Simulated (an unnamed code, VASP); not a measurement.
## C in VASP and in the unnamed code

```xyz
2
Lattice="1.2198 0.7042 3.3245 -1.2198 0.7042 3.3245 0.0000 -1.4085 3.3245" Properties=species:S:1:pos:R:3 pbc="T T T"
C     0.0000    0.0000    1.6357
C     0.0000    0.0000    8.3380
```

Change from the starting cell: volume scaled by 0.98.

Alike in both runs: task single point; functional PBEsol; k mesh 17 × 17 × 17; occupations fermi-dirac, width 0.03 eV; no spin polarisation.

```csv
,VASP,unnamed code
version,VASP 6.6.1,unnamed code
potentials or method,"VASP PAW PBE potentials, release 64 (C), cutoff 520 eV","all-electron LAPW, scalar-relativistic"
```

The unnamed code gave:

| Property | Result |
| --- | --- |
| pressure (GPa) | 7.1 |
| traceless stress, the component that is largest in VASP (GPa) | -5.97 |
| rms of the force components (eV/Å) | 0.499 |

Task: Estimate VASP's values.

Result: Pressure (GPa): 7.8; traceless stress, the component that is largest in VASP (GPa): -6.81; rms of the force components (eV/Å): 0.496.

VASP's potentials were made for PBE, not for PBEsol. Atom by atom the forces differ by 0.003 eV/Å (rms over components). The unnamed code ran all-electron here, and VASP with PAW potentials.

How long it took:

|  | VASP | unnamed code |
| --- | --- | --- |
| wall time | not given | 25 s |
| run on | 1 core | 1 thread |
| processor | AMD EPYC 7R13 (Zen 3) | Intel Xeon 6975P-C (Granite Rapids) |
| launch command | `mpirun -np 1 vasp_std > vasp.out` | `dft run input.yaml --threads 1 --pin off --max-ram 3072MiB --backend cpu --events-out ev --progress --plain --runs-dir out` |

Each time is that of a single run on a host shared with other jobs, which can slow it. A time includes anything else that the run computed. The unnamed code was a development build. These times show the scale of the cost.
